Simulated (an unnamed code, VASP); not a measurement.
# Re: VASP beside the unnamed code

```
CELL_PARAMETERS angstrom
-1.53475 1.53475 1.53475
1.53475 -1.53475 1.53475
1.53475 1.53475 -1.53475
ATOMIC_POSITIONS crystal
Re 0.00000 0.00000 0.00000
```

Alike in both runs: task single point; functional LDA; k mesh 14 × 14 × 14; occupations fermi-dirac, width 0.1 eV; non-collinear spin, spin-orbit coupling.

|  | VASP | unnamed code |
| --- | --- | --- |
| version | VASP 6.6.1 | unnamed code |
| potentials or method | VASP PAW LDA potentials, release 64 (Re), cutoff 520 eV | plane waves (420 eV) with PAW, fully relativistic with spin-orbit coupling |
| valence electrons in the cell | 7 | 15 |

```csv
,VASP,unnamed code,unnamed code less VASP
net moment per atom (μB),0.00,0.00,0.000
```

LDA's correlation is that of Perdew and Zunger in VASP and of Perdew and Wang (1992) in the unnamed code. VASP's potentials hold 7 valence electrons a cell and the unnamed code's 15, so a difference there can come from the potentials and not from the codes.

Cost of the runs:

- unnamed code: 3.7 s of wall time on 2 threads of an Arm Neoverse V1.

Each time is that of a single run on a shared host, so it is rough. A run may also have computed things that aren't shown. The unnamed code was a development build.
